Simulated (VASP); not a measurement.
Set up this calculation in VASP 6.6.1, as the native input.

```
Task                   : single point
Functional             : r2SCAN
Potentials or basis    : VASP PAW PBE potentials, release 64 (Ba_sv, Zn, P, F)
Cutoff                 : 520 eV
k mesh                 : 8 × 8 × 4
Occupations            : fermi-dirac, width 0.02 eV
Spin                   : no spin polarisation
Dipole correction      : no
Further INCAR settings : ALGO = Normal; EDIFF = 1e-06; NBANDS = 44
```

BaZnPF:

```
Ba Zn P F
1.0
     4.05792    0.00000    0.00000
     0.00000    4.05792    0.00000
     0.00000    0.00000    9.30046
Ba Zn P F
2 2 2 2
Direct
  0.50000 0.00000 0.32882
  0.00000 0.50000 0.67118
  0.50000 0.50000 0.00000
  0.00000 0.00000 0.00000
  0.00000 0.50000 0.14994
  0.50000 0.00000 0.85006
  0.50000 0.50000 0.50000
  0.00000 0.00000 0.50000
```

One way to write it, as run:

POSCAR

```
BaZnPF
1.0
    4.0579222700      0.0000000000      0.0000000000
    0.0000000000      4.0579222700      0.0000000000
    0.0000000000      0.0000000000      9.3004576000
Ba Zn P F
2 2 2 2
Direct
    0.5000000000      0.0000000000      0.3288181348
    0.0000000000      0.5000000000      0.6711818652
    0.5000000000      0.5000000000      0.0000000000
    0.0000000000      0.0000000000      0.0000000000
    0.0000000000      0.5000000000      0.1499416835
    0.5000000000      0.0000000000      0.8500583165
    0.5000000000      0.5000000000      0.5000000000
    0.0000000000      0.0000000000      0.5000000000
```

INCAR.step1

```
  ALGO = Normal
  EDIFF = 1E-4
  ENCUT = 520
  GGA = PE
  ISMEAR = -1
  LASPH = T
  LCHARG = F
  LREAL = F
  LWAVE = T
  NBANDS = 44
  NELM = 80
  PREC = Accurate
  SIGMA = 0.02
```

INCAR.step2

```
  ALGO = Normal
  EDIFF = 1E-6
  ENCUT = 520
  ISIF = 2
  ISMEAR = -1
  ISTART = 1
  LASPH = T
  LCHARG = F
  LMIXTAU = T
  LREAL = F
  LWAVE = F
  METAGGA = R2SCAN
  NBANDS = 44
  NELM = 80
  PREC = Accurate
  SIGMA = 0.02
```

KPOINTS

```
k-points
0
Gamma
  8 8 4
```

Potentials or basis: VASP PAW PBE potentials, release 64 (Ba_sv, Zn, P, F).

Launch:

```console
$ cat potpaw_PBE.64/Ba_sv/POTCAR potpaw_PBE.64/Zn/POTCAR potpaw_PBE.64/P/POTCAR potpaw_PBE.64/F/POTCAR > POTCAR
$ cp INCAR.step1 INCAR
$ mpirun -np 1 vasp_std > vasp.out
$ cp INCAR.step2 INCAR
$ mpirun -np 1 vasp_std > vasp.out
```

It gave:

```json
{
 "Pressure": "5.2 GPa",
 "Largest force": "0.145 eV/Å",
 "Band gap on the k mesh": "0.74 eV"
}
```

Caveat: the cell stands under pressure; semilocal functionals underestimate gaps, and a narrow one can read as zero; the PAW data sets were made with another functional, which shifts forces and pressure a little; spin-orbit coupling is left out, which moves the levels of the heavy elements.

It took 14 min on 1 thread of AMD EPYC 7R13, with other jobs on the host, peak memory 0.45 GiB.
